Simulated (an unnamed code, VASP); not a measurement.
EuCd2Sb2: VASP beside the unnamed code

```
Eu Cd Sb
1.0
     4.71781    0.00000    0.00000
    -2.35890    4.08574    0.00000
     0.00000    0.00000    7.63517
Eu Cd Sb
1 2 2
Direct
  0.00000 0.00000 0.00000
  0.66667 0.33333 0.36604
  0.33333 0.66667 0.63396
  0.66667 0.33333 0.75566
  0.33333 0.66667 0.24434
```

Alike in both runs: functional r2SCAN; dispersion D4; k mesh 7 × 7 × 4; collinear spin.

The unnamed code relaxed the structure, and its values are those at the end. VASP's run is a single point on that final structure, the one shown.

|  | VASP | unnamed code |
| --- | --- | --- |
| version | VASP 6.6.1 | unnamed code |
| potentials or method | VASP PAW PBE potentials, release 64 (Eu, Cd, Sb), cutoff 520 eV | plane waves, PAW |
| occupations | methfessel-paxton of order 1, width 0.15 eV | cold, width 0.15 eV |
| valence electrons in the cell | 51 | 87 |

The unnamed code gave:

* pressure (GPa): 0.0
* rms of the force components (eV/Å): 0.001
* net moment per atom (μB): 1.40
* size of the moment on the site where the two differ most (μB): 6.92

Problem. Which values does VASP return?

Solution. Pressure (GPa): 0.0; rms of the force components (eV/Å): 0.013; net moment per atom (μB): 1.39; size of the moment on the site where the two differ most (μB): 6.58.

VASP's potentials were made for PBE, not for r2SCAN. Site moments also hang on the region over which each program counts them. VASP's potentials hold 51 valence electrons a cell and the unnamed code's 87, so a difference there can come from the potentials and not from the codes. The unnamed code's warnings: given moment on shells.

Spin-orbit coupling is off throughout.
